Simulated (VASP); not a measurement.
Crystal: SnTe.

```xyz
2
Lattice="0.0000 3.6111 3.6111 3.6111 0.0000 3.6111 3.6111 3.6111 0.0000" Properties=species:S:1:pos:R:3 pbc="T T T"
Te    1.8056    1.8056    1.8056
Sn    0.0000    0.0000    0.0000
```

Base run:

```yaml
Program: VASP 6.6.1
Functional: PBE0
Potentials_or_basis: VASP PAW PBE potentials, release 64 (Te, Sn_d)
Cutoff: 520 eV
k_mesh: 6 × 6 × 6
Occupations: fermi-dirac, width 0.05 eV
Spin: no spin polarisation
```

Its results: band gap on the k mesh 1.18 eV (least direct gap 1.79 eV); pressure -0.6 GPa.

Problem. The run is repeated on the same cell with these changes: functional from PBE0 to HSE06. What comes out?

Solution. Band gap on the k mesh 0.58 eV (least direct gap 1.15 eV); pressure -0.6 GPa.

Caveats: the PAW data sets were made with another functional, which shifts forces and pressure a little; spin-orbit coupling is left out, which moves the levels of the heavy elements.

A k mesh can miss the band edges.

Wall-clock times with 2 atoms in the input: PBE0 single point, 47 min on 2 MPI ranks of AMD EPYC 9R14 (Zen 4); HSE06 single point, 56 min on 2 MPI ranks of Intel Xeon Platinum 8259CL (Skylake/Cascade Lake). The times give a sense of scale, and aren't a controlled comparison. The hosts were shared with other jobs.
